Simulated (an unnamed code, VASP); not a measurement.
## Lu in VASP and in the unnamed code

```
Lu
1.0
    -1.87197    1.87197    1.87197
     1.87197   -1.87197    1.87197
     1.87197    1.87197   -1.87197
Lu
1
Direct
  0.00000 0.00000 0.00000
```

Alike in both runs: functional LDA; k mesh 14 × 14 × 14; occupations fermi-dirac, width 0.1 eV; no spin polarisation.

The unnamed code relaxed the structure, and its values are those at the end. VASP's run is a single point on that final structure, the one shown.

|  | VASP | unnamed code |
| --- | --- | --- |
| version | VASP 6.6.1 | unnamed code |
| potentials or method | VASP PAW PBE potentials, release 64 (Lu) | PAW with the unnamed code's default frozen-core files, scalar-relativistic |
| plane-wave cutoff (eV) | 520 | 420 |
| valence electrons in the cell | 25 | 25 |

```csv
,VASP,unnamed code,unnamed code less VASP
pressure (GPa),0.2,0.0,-0.24
```

VASP's potentials were made for PBE, not for LDA. LDA's correlation is that of Perdew and Zunger in VASP and of Perdew and Wang (1992) in the unnamed code.

Neither program's run includes spin-orbit coupling.

Time and hardware:

|  | VASP | unnamed code |
| --- | --- | --- |
| wall time | not given | 11 s |
| run on | 1 core | 1 thread |
| processor | AMD EPYC 7R43 (Zen 3) | Arm Neoverse V2 |
| launch command | `mpirun -np 1 vasp_std > vasp.out` | `dft run input.yaml --threads 1 --pin off --max-ram 2048MiB --backend cpu --events-out ev --progress --plain --runs-dir out` |

Each run was timed once on a host shared with other jobs, which can slow it. The unnamed code's time covers its whole relaxation, of 3 steps. The unnamed code was a development build. These times show the scale of the cost.
